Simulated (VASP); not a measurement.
Input of a VASP 6.6.1 run:

Contents of INCAR:

```
PREC = Accurate
ENCUT = 520
EDIFF = 1E-7
ISMEAR = -1
SIGMA = 0.1
LREAL = False
LASPH = True
NELM = 60
ALGO = Normal
ISIF = 2
LWAVE = False
LCHARG = False
NBANDS = 20
```

The input KPOINTS:

```
regular mesh
0
Gamma
  17 17 9
```

POSCAR

```
Mn
1.0
    2.3311009334      0.0000000000      0.0000000000
   -1.1655504667      2.0187926271      0.0000000000
    0.0000000000      0.0000000000      3.7590051879
Mn
2
Direct
    0.3333333333      0.6666666667      0.2500000000
    0.6666666667      0.3333333333      0.7500000000
```

Potentials or basis: VASP PAW LDA potentials, release 64 (Mn_pv).

Run with:

```bash
$ cat potpaw_LDA.64/Mn_pv/POTCAR > POTCAR
$ mpirun -np 1 vasp_std > vasp.out
```

(1) Predict the band gap on the k mesh.

(2) What does it give for the pressure?

Answers

(1) zero (band 13 reaches 14.47 eV, above the bottom of band 14 at 11.86 eV).

(2) 56.9 GPa.

Caveat: the run has no spin polarisation.

The LDA single point behind this (2 atoms in its input) took 28 s (wall time) on one MPI rank of AMD EPYC 9R45 (Zen 5). The host was shared with other jobs.
